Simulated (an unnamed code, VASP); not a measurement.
## Pb in VASP and in the unnamed code

File INCAR:

```
SYSTEM = Pb
PREC = Accurate
ENCUT = 520
EDIFF = 1E-6
ISMEAR = -1
SIGMA = 0.05
LREAL = .False.
LASPH = .True.
NELM = 100
ALGO = Normal
ISIF = 2
LWAVE = .False.
LCHARG = .False.
GGA = PE
NBANDS = 21
```

The input KPOINTS:

```
Automatic mesh
0
Gamma
  14 14 14
  0 0 0
```

File POSCAR:

```
Pb
1.0
   -2.9228297053      2.9228297053      1.5590189118
    2.9228297053     -2.9228297053      1.5590189118
    2.9228297053      2.9228297053     -1.5590189118
Pb
2
Direct
   -0.3750000000     -0.1250000000     -0.2500000000
    0.3750000000      0.1250000000      0.2500000000
```

Input for the unnamed code:

```yaml
crystal:
  lattice:
    - [-2.9228297053, 2.9228297053, 1.5590189118]
    - [2.9228297053, -2.9228297053, 1.5590189118]
    - [2.9228297053, 2.9228297053, -1.5590189118]
  atoms:
    - { symbol: Pb, position: [-0.375, -0.125, -0.25] }
    - { symbol: Pb, position: [0.375, 0.125, 0.25] }
kpoints:
  mp_grid: { grid: [14, 14, 14] }
scf:
  occupations: { method: fermi_dirac, width: 0.05 }
hamiltonian:
  xc: pbe
  pseudopotentials: { kind: paw }
output:
  forces: true
  stress: true
  eigenvalues: true
  populations: true
  write_density: true
  write_potential: true
  elf: true
  volumetric_format: npy
```

Change from the starting cell: volume scaled by 0.8, PAW files.

Alike in both runs: task single point; functional PBE; k mesh 14 × 14 × 14; occupations fermi-dirac, width 0.05 eV; no spin polarisation.

```csv
,VASP,unnamed code
version,VASP 6.6.1,unnamed code
potentials or method,"VASP PAW PBE potentials, release 64 (Pb_d)","PAW with the unnamed code's default frozen-core files, scalar-relativistic"
plane-wave cutoff (eV),520,420
valence electrons in the cell,28,28
```

VASP gave:

```
pressure (GPa)                                                : 14.1
traceless stress, the component that is largest in VASP (GPa) : 0.09
```

**Question.** What did the unnamed code give for the same quantities?

**Answer.** Pressure (GPa): 14.2; traceless stress, the component that is largest in VASP (GPa): 0.09.

Neither program's run includes spin-orbit coupling.

How long it took:

- unnamed code: 16 s of wall time on 1 thread of an Arm Neoverse V1, started by `dft run input.yaml --threads 1 --pin off --max-ram 2048MiB --backend cpu --events-out ev --progress --plain --runs-dir out`.

Each run was timed once on a host shared with other jobs, which can slow it. A time includes anything else that the run computed. The unnamed code was a development build.
